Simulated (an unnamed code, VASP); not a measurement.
Yb in VASP and in the unnamed code

```xyz
1
Lattice="0.0000 2.6149 2.6149 2.6149 0.0000 2.6149 2.6149 2.6149 0.0000" Properties=species:S:1:pos:R:3 pbc="T T T"
Yb    0.0000    0.0000    0.0000
```

Alike in both runs: task single point; functional BLYP; k mesh 17 × 17 × 17; occupations fermi-dirac, width 0.05 eV; collinear spin.

```csv
,VASP,unnamed code
version,VASP 6.6.1,unnamed code
potentials or method,"VASP PAW PBE potentials, release 64 (Yb)","plane waves (420 eV) with PAW, scalar-relativistic"
plane-wave cutoff (eV),520,420
valence electrons in the cell,24,24
```

```csv
,VASP,unnamed code,unnamed code less VASP
pressure (GPa),0.4,0.8,+0.35
net moment per atom (μB),0.00,0.00,0.000
```

VASP's potentials were made for PBE, not for BLYP. The unnamed code's warnings: given moment on shells, seeded moment not kept.

Spin-orbit coupling is off throughout.
